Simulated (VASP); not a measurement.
Here is a VASP 6.6.1 calculation.

INCAR

```
  PREC = Accurate
  ENCUT = 600
  EDIFF = 1E-6
  ISMEAR = 0
  SIGMA = 0.05
  LREAL = False
  LASPH = True
  NELM = 120
  ALGO = Normal
  ISIF = 2
  LWAVE = False
  LCHARG = True
  LELF = True
  LVHAR = True
  NBANDS = 25
  GGA_COMPAT = False
```

KPOINTS

```
Automatic mesh
0
Gamma
  6 6 6
```

POSCAR

```
SiO2
1.0
   -2.4134389101      2.5253887515      3.6286691509
    2.4340304154     -2.5277290999      3.6441671753
    2.3930448121      2.5073350019     -3.6302508275
Si O
2 4
Direct
   -0.0003779744     -0.0019835064     -0.0015214472
    0.7453182602      0.2488999670      0.4974556573
    0.9723376630      0.6282068567      0.8506671579
    0.3775487485      0.2234861833      0.3498880748
    0.7785991254      0.1218760877      0.1485705933
    0.8765741773      0.0295144117      0.6549399639
```

Potentials or basis: VASP PAW LDA potentials, release 64 (Si, O).

The run is started by

```sh
$ cat potpaw_LDA.64/Si/POTCAR potpaw_LDA.64/O/POTCAR > POTCAR
$ mpirun -np 1 vasp_std > vasp.out
```

(1) What does it give for the largest force?

(2) Predict the pressure.

(3) Estimate the band gap on the k mesh.

Answers

(1) 1.716 eV/Å.

(2) 1.4 GPa.

(3) 5.70 eV.

Caveat: the stress differs along the axes, from -3 to 6 GPa; forces of over 1 eV/Å act on the atoms, so gaps and moduli don't describe the material at rest.

Run time: the LDA single point behind this (6 atoms in its input) took 7.3 min of wall time on one MPI rank of virtual AMD Turin. The host was shared, so the time is rough.
